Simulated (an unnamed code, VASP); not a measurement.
**One calculation of Ca2Sc, two programs**

```
CELL_PARAMETERS angstrom
0.00000 3.33433 3.33433
3.33433 0.00000 3.33433
3.33433 3.33433 0.00000
ATOMIC_POSITIONS crystal
Ca 0.25000 0.25000 0.25000
Ca 0.75000 0.75000 0.75000
Sc 0.00000 0.00000 0.00000
```

Alike in both runs: task relaxation of cell and atoms; functional PBE; k mesh 4 × 4 × 4; occupations gaussian, width 0.1 eV; no spin polarisation.

```csv
,VASP,unnamed code
version,VASP 6.6.1,unnamed code
potentials or method,"VASP PAW PBE potentials, release 64 (Ca_sv, Sc_sv)","scalar-relativistic, plane waves, PAW"
plane-wave cutoff (eV),600,420
valence electrons in the cell,31,31
```

|  | VASP | unnamed code | unnamed code less VASP |
| --- | --- | --- | --- |
| gap on the k mesh at the Fermi level, each at its own relaxed structure (eV) | none | none | - |
| relaxed volume (Å³/atom) | 43.54 | 42.86 | -0.685 |
| relaxed length of the cell vector where the two differ most in proportion (Å) | 5.695 | 5.665 | -0.0300 |

A gap of «none» marks a metal or a gap that the smearing closes.

The k mesh is coarse, so the values compare programs but aren't converged. Noted on VASP's run: the volume moved by over 15 %.

Run times:

|  | VASP | unnamed code |
| --- | --- | --- |
| wall time | not given | 12 s |
| run on | 1 core | 1 thread |
| processor | Intel Xeon Platinum 8259CL (Skylake/Cascade Lake) | Arm Neoverse V1 |
| launch command | `mpirun -np 1 vasp_std > vasp.out` | `dft run input.yaml --threads 1 --pin off --max-ram 2560MiB --backend cpu --events-out ev --progress --plain --runs-dir out` |

Each run was timed once on a shared host, so it is rough. The unnamed code's time covers its whole relaxation, of 8 steps. The unnamed code was a development build.
